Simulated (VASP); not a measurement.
# Si (Fd-3m) in VASP: single point with PBE

Aim: the single point of Si with PBE.

Everything below comes from runs of VASP 6.6.1. Logs are shortened: lines on timing, memory, paths and dates and some standing lists are left out, and cuts for length are marked.

### 1 The cell of the first run

It takes space group Fd-3m (No. 227, cubic). The conventional cell has a = 5.430 Å, b = 5.430 Å, c = 5.430 Å, α = 90.00°, β = 90.00°, γ = 90.00°. Si (site symmetry -43m) has 4 Si at 2.35 Å within 3.1 Å.

### 2 Single point, PBE

File INCAR:

```
ALGO = Normal
EDIFF = 1E-6
ENCUT = 500
GGA = PE
GGA_COMPAT = False
ISIF = 2
ISMEAR = 0
LASPH = True
LCHARG = True
LELF = True
LREAL = False
LVHAR = True
LWAVE = False
NBANDS = 26
NELM = 120
PREC = Accurate
SIGMA = 0.01
```

File KPOINTS:

```
Automatic mesh
0
Gamma
  6 6 6
  0.5 0.5 0.5
```

File POSCAR:

```
Si
1.0
    5.4300000000      0.0000000000      0.0000000000
    0.0000000000      5.4300000000      0.0000000000
    0.0000000000      0.0000000000      5.4300000000
Si
8
Direct
    0.0000000000      0.0000000000      0.0000000000
    0.0000000000      0.5000000000      0.5000000000
    0.5000000000      0.0000000000      0.5000000000
    0.5000000000      0.5000000000      0.0000000000
    0.2500000000      0.2500000000      0.2500000000
    0.2500000000      0.7500000000      0.7500000000
    0.7500000000      0.2500000000      0.7500000000
    0.7500000000      0.7500000000      0.2500000000
```

Potentials or basis: VASP PAW PBE potentials, release 64 (Si).

Command:

```console
cat potpaw_PBE.64/Si/POTCAR > POTCAR
mpirun -np 1 vasp_std > vasp.out
```

OUTCAR:

```text
EDIFF = 1E-6
   ENCUT = 500
   GGA = PE
   ISIF = 2
   ISMEAR = 0
   LASPH = True
   LREAL = False
   NELM = 120
   PREC = Accurate

 ion  position               nearest neighbor table
   1  0.000  0.000  0.000-   5 2.35   6 2.35   7 2.35   8 2.35
   2  0.000  0.500  0.500-   5 2.35   6 2.35   7 2.35   8 2.35
   3  0.500  0.000  0.500-   5 2.35   6 2.35   7 2.35   8 2.35
   4  0.500  0.500  0.000-   5 2.35   6 2.35   7 2.35   8 2.35
   5  0.250  0.250  0.250-   1 2.35   2 2.35   3 2.35   4 2.35
   6  0.250  0.750  0.750-   1 2.35   2 2.35   3 2.35   4 2.35
   7  0.750  0.250  0.750-   1 2.35   2 2.35   3 2.35   4 2.35
   8  0.750  0.750  0.250-   1 2.35   2 2.35   3 2.35   4 2.35

  LATTYP: Found a simple cubic cell.
 ALAT       =     5.4300000000

  Lattice vectors:

 A1 = (   5.4300000000,   0.0000000000,   0.0000000000)
 A2 = (   0.0000000000,   5.4300000000,   0.0000000000)
 A3 = (   0.0000000000,   0.0000000000,   5.4300000000)

Analysis of symmetry for initial positions (statically):
=====================================================================
 Subroutine PRICEL returns following result:

  LATTYP: Found a face centered cubic cell.
 ALAT       =     5.4300000000

  Lattice vectors:

 A1 = (   2.7150000000,  -2.7150000000,   0.0000000000)
 A2 = (   2.7150000000,   0.0000000000,   2.7150000000)
 A3 = (   0.0000000000,  -2.7150000000,   2.7150000000)

   4 primitive cells build up your supercell.

 Routine SETGRP: Setting up the symmetry group for a
 simple cubic supercell.

 Subroutine GETGRP returns: Found 48 space group operations
 (whereof 24 operations were pure point group operations)
 out of a pool of 48 trial point group operations.

The static configuration has the point symmetry T_d .
 The point group associated with its full space group is O_h .

Analysis of symmetry for dynamics (positions and initial velocities):
=====================================================================
 Subroutine PRICEL returns following result:

  LATTYP: Found a face centered cubic cell.
 ALAT       =     5.4300000000

  Lattice vectors:

 A1 = (   2.7150000000,  -2.7150000000,   0.0000000000)
 A2 = (   2.7150000000,   0.0000000000,   2.7150000000)
 A3 = (   0.0000000000,  -2.7150000000,   2.7150000000)

   4 primitive cells build up your supercell.

 Routine SETGRP: Setting up the symmetry group for a
 simple cubic supercell.

 Subroutine GETGRP returns: Found 48 space group operations
 (whereof 24 operations were pure point group operations)
 out of a pool of 48 trial point group operations.

The dynamic configuration has the point symmetry T_d .
 The point group associated with its full space group is O_h .

 Subroutine INISYM returns: Found 48 space group operations
 (whereof 24 operations are pure point group operations),
 and found     4 'primitive' translations

----------------------------------------------------------------------------------------

                                     Primitive cell

  volume of cell :      40.0258

  direct lattice vectors                    reciprocal lattice vectors
     2.715000000 -2.715000000  0.000000000     0.184162063 -0.184162063 -0.184162063
     2.715000000  0.000000000  2.715000000     0.184162063  0.184162063  0.184162063
     0.000000000 -2.715000000  2.715000000    -0.184162063 -0.184162063  0.184162063

  length of vectors
     3.839589822  3.839589822  3.839589822     0.318978049  0.318978049  0.318978049

  position of ions in fractional coordinates (direct lattice)
     0.000000000  0.000000000  0.000000000
     0.750000000  0.750000000  0.750000000

  ion indices of the primitive-cell ions
   primitive index   ion index
                 1           1
                 2           5

----------------------------------------------------------------------------------------

 KPOINTS: Automatic mesh

Automatic generation of k-mesh.
 Grid dimensions read from file:
 generate k-points for:    6    6    6

 Generating k-lattice:

  Cartesian coordinates                     Fractional coordinates (reciprocal lattice)
     0.030693677  0.000000000  0.000000000     0.166666667  0.000000000  0.000000000
     0.000000000  0.030693677  0.000000000     0.000000000  0.166666667  0.000000000
     0.000000000  0.000000000  0.030693677     0.000000000  0.000000000  0.166666667

  Length of vectors
     0.030693677  0.030693677  0.030693677

  Shift w.r.t. Gamma in fractional coordinates (k-lattice)
     0.500000000  0.500000000  0.500000000

 Subroutine IBZKPT returns following result:
 ===========================================

 Found     10 irreducible k-points:

 Following reciprocal coordinates:
            Coordinates               Weight
  0.083333  0.083333  0.083333      8.000000
  0.250000  0.083333  0.083333     24.000000
  0.416667  0.083333  0.083333     24.000000
  0.250000  0.250000  0.083333     24.000000
  0.416667  0.250000  0.083333     48.000000
  0.416667  0.416667  0.083333     24.000000
  0.250000  0.250000  0.250000      8.000000
  0.416667  0.250000  0.250000     24.000000
  0.416667  0.416667  0.250000     24.000000
  0.416667  0.416667  0.416667      8.000000
   k-points           NKPTS =     10   k-points in BZ     NKDIM =     10   number of bands    NBANDS=     26
   number of dos      NEDOS =    301   number of ions     NIONS =      8
   total plane-waves  NPLWV =  64000
   dimension x,y,z NGX =    40 NGY =   40 NGZ =   40
   dimension x,y,z NGXF=    80 NGYF=   80 NGZF=   80
   ions per type =               8
   NGX,Y,Z   is equivalent  to a cutoff of  12.25, 12.25, 12.25 a.u.
   NGXF,Y,Z  is equivalent  to a cutoff of  24.49, 24.49, 24.49 a.u.
 SYSTEM =  unknown system
   PREC   = accura    normal or accurate (medium, high low for compatibility)
   ISTART =      0    job   : 0-new  1-cont  2-samecut
   ICHARG =      2    charge: 1-file 2-atom 10-const
   ISPIN  =      1    spin polarized calculation?
   LNONCOLLINEAR =      F non collinear calculations
   LSORBIT =      F    spin-orbit coupling
   LASPH  =      T    aspherical Exc in radial PAW
   ENCUT  =  500.0 eV  36.75 Ry    6.06 a.u.   9.90  9.90  9.90*2*pi/ulx,y,z
   NELM   =    120;   NELMIN=  2; NELMDL= -5     # of ELM steps
   EDIFF  = 0.1E-05   stopping-criterion for ELM
   LREAL  =      F    real-space projection
   EDIFFG = 0.1E-04   stopping-criterion for IOM
   NSW    =      0    number of steps for IOM
   IBRION =     -1    ionic relax: 0-MD 1-quasi-New 2-CG
   NFREE  =      0    steps in history (QN), initial steepest desc. (CG)
   ISIF   =      2    stress and relaxation
   ISYM   =      2    0-nonsym 1-usesym 2-fastsym
   POTIM  = 0.5000    time-step for ionic-motion
   TEBEG  =    0.0;   TEEND  =   0.0 temperature during run
   PSTRESS=    0.0 pullay stress
   NELECT =      32.0000    total number of electrons
   NUPDOWN=      -1.0000    fix difference up-down
   EMIN   =  10.00;   EMAX   =-10.00  energy-range for DOS
   EFERMI =   0.00;   METHOD = LEGACY
   ISMEAR =     0;   SIGMA  =   0.01  broadening in eV -4-tet -1-fermi 0-gaus
   EFERMI_NEDOS =   21; number of points for ismear=-14 and -15
   IALGO  =     38    algorithm
   IMIX   =      4    mixing-type and parameters
     AMIX     =   0.40;   BMIX     =  1.00
     AMIX_MAG =   1.60;   BMIX_MAG =  1.00
  volume/ion in A,a.u.               =      20.01       135.05
  Fermi-wavevector in a.u.,A,eV,Ry     =   0.957176  1.808800 12.465458  0.916185
  Thomas-Fermi vector in A             =   2.086170
   LORBIT       =      0    0 simple, 1 ext, 2 COOP (PROOUT), +10 PAW based schemes
   GGA     = PE    functional components
   LHFCALC =     F    Hartree Fock is set to
   AEXX    =    0.0000 exact exchange contribution
   IVDW    =     0    specifies the selected vdW correction
   LEPSILON=     F    determine dielectric tensor
   LRPA    =     F    only Hartree local field effects (RPA)
 non-spin polarized calculation
 Gauss-broadening in eV      SIGMA  =   0.01
  energy-cutoff  :      500.00
  volume of cell :      160.10
 maximum number of plane-waves:      4074
 NGX is ok and might be reduce to    40

 number of electron      32.0000004 magnetization

 Free energy of the ion-electron system (eV)
  ---------------------------------------------------
  ext. energy  EPLUGINS =         0.00000000
  ---------------------------------------------------
  free energy    TOTEN  =       -43.37835307 eV

  energy without entropy =      -43.37835307  energy(sigma->0) =      -43.37835307

 E-fermi :   5.7623     XC(G=0):  -9.4108

 val. band max:        5.6859349222   @ k =   0.0833   0.0833   0.0833
 cond. band min:       6.6027529588   @ k =   0.0833   0.0833   0.0833
 fundamental gap:      0.9168180366
 Fermi energy:         5.7623191546

 k-point     1 :       0.0833    0.0833    0.0833
  band No.  band energies     occupation
      1      -6.0395      2.00000
      2      -2.5820      2.00000
      3      -2.5820      2.00000
      4      -2.5820      2.00000
      5      -1.3179      2.00000
      6      -1.3179      2.00000
[... 18 lines left out ...]
     25       8.6068      0.00000
     26       9.8682      0.00000

 k-point     2 :       0.2500    0.0833    0.0833
  band No.  band energies     occupation
      1      -5.7980      2.00000
      2      -3.6907      2.00000
      3      -2.4891      2.00000
      4      -2.4891      2.00000
      5      -1.3094      2.00000
      6      -1.3094      2.00000
[... 18 lines left out ...]
     25       9.5124      0.00000
     26      10.7379      0.00000

 k-point     3 :       0.4167    0.0833    0.0833
  band No.  band energies     occupation
      1      -5.3190      2.00000
      2      -4.6114      2.00000
      3      -2.3809      2.00000
      4      -2.3809      2.00000
      5      -1.3172      2.00000
      6      -1.3172      2.00000
[... 18 lines left out ...]
     25      10.5128      0.00000
     26      10.7835      0.00000

 k-point     4 :       0.2500    0.2500    0.0833
  band No.  band energies     occupation
      1      -5.5610      2.00000
      2      -3.5210      2.00000
      3      -3.5210      2.00000
      4      -2.5922      2.00000
      5      -1.2245      2.00000
      6      -0.1894      2.00000
[... 18 lines left out ...]
     25       9.9938      0.00000
     26      11.5861      0.00000

 k-point     5 :       0.4167    0.2500    0.0833
  band No.  band energies     occupation
      1      -5.0926      2.00000
      2      -4.4048      2.00000
      3      -3.2159      2.00000
      4      -2.8602      2.00000
      5      -0.9756      2.00000
      6      -0.5817      2.00000
[... 18 lines left out ...]
     25      10.3947      0.00000
     26      10.5879      0.00000

 k-point     6 :       0.4167    0.4167    0.0833
  band No.  band energies     occupation
      1      -4.6486      2.00000
      2      -4.0083      2.00000
      3      -4.0083      2.00000
      4      -3.4637      2.00000
      5      -0.4711      2.00000
      6       0.1646      2.00000
[... 18 lines left out ...]
     25      11.1255      0.00000
     26      11.1505      0.00000

 k-point     7 :       0.2500    0.2500    0.2500
  band No.  band energies     occupation
      1      -5.3306      2.00000
      2      -3.4116      2.00000
      3      -3.4116      2.00000
      4      -3.4116      2.00000
      5      -0.5505      2.00000
      6      -0.5505      2.00000
[... 18 lines left out ...]
     25      10.2779      0.00000
     26      11.5804      0.00000

 k-point     8 :       0.4167    0.2500    0.2500
  band No.  band energies     occupation
      1      -4.8777      2.00000
      2      -4.2226      2.00000
      3      -3.2820      2.00000
      4      -3.2820      2.00000
      5      -0.9003      2.00000
      6      -0.9003      2.00000
[... 18 lines left out ...]
     25      10.0913      0.00000
     26      10.7301      0.00000

 k-point     9 :       0.4167    0.4167    0.2500
  band No.  band energies     occupation
      1      -4.4639      2.00000
      2      -3.8951      2.00000
      3      -3.8951      2.00000
      4      -3.5244      2.00000
      5      -0.9335      2.00000
      6      -0.5286      2.00000
[... 18 lines left out ...]
     25       9.8999      0.00000
     26      10.2373      0.00000

 k-point    10 :       0.4167    0.4167    0.4167
  band No.  band energies     occupation
      1      -4.1326      2.00000
      2      -3.7609      2.00000
      3      -3.7609      2.00000
      4      -3.7609      2.00000
      5      -1.0346      2.00000
      6      -1.0346      2.00000
[... 18 lines left out ...]
     25       9.2248      0.00000
     26       9.5242      0.00000

------------------------ aborting loop because EDIFF is reached ----------------------------------------

  FORCE on cell =-STRESS in cart. coord.  units (eV):
  Direction    XX          YY          ZZ          XY          YZ          ZX
  --------------------------------------------------------------------------------------
  -------------------------------------------------------------------------------------
  Total        1.9782140      1.9782140      1.9782140      0.0000000      0.0000000      0.0000000
  in kB       19.7963151     19.7963151     19.7963151      0.0000000      0.0000000      0.0000000
  external PRESSURE =      19.7963151 kB  Pullay stress =       0.0000000 kB

 VOLUME and BASIS-vectors are now :
 -----------------------------------------------------------------------------
  energy-cutoff  :      500.00
  volume of cell :      160.10
      direct lattice vectors                 reciprocal lattice vectors
     5.430000000  0.000000000  0.000000000     0.184162063  0.000000000  0.000000000
     0.000000000  5.430000000  0.000000000     0.000000000  0.184162063  0.000000000
     0.000000000  0.000000000  5.430000000     0.000000000  0.000000000  0.184162063

 POSITION                                       TOTAL-FORCE (eV/Angst)
 -----------------------------------------------------------------------------------
      0.00000      0.00000      0.00000         0.000000     -0.000000     -0.000000
      0.00000      2.71500      2.71500        -0.000000     -0.000000     -0.000000
      2.71500      0.00000      2.71500         0.000000     -0.000000     -0.000000
      2.71500      2.71500      0.00000         0.000000     -0.000000     -0.000000
      1.35750      1.35750      1.35750         0.000000      0.000000     -0.000000
      1.35750      4.07250      4.07250        -0.000000      0.000000      0.000000
      4.07250      1.35750      4.07250        -0.000000      0.000000      0.000000
      4.07250      4.07250      1.35750         0.000000      0.000000      0.000000
 -----------------------------------------------------------------------------------
    total drift:                                0.000000     -0.000000     -0.000000

  FREE ENERGIE OF THE ION-ELECTRON SYSTEM (eV)
  ---------------------------------------------------
  free  energy   TOTEN  =       -43.3783530650 eV

  energy  without entropy=      -43.3783530650  energy(sigma->0) =      -43.37835307
```

Wall time 50 s (1 thread of Intel Xeon (Emerald Rapids), shared host); peak memory 0.23 GiB.

Results:

```yaml
Free_energy: -43.3784 eV
Pressure: 2.0 GPa
Band_gap_on_the_k_mesh: 0.92 eV
```

Caveat: a shifted mesh leaves out Γ, where band edges can lie. A k mesh can miss the band edges.
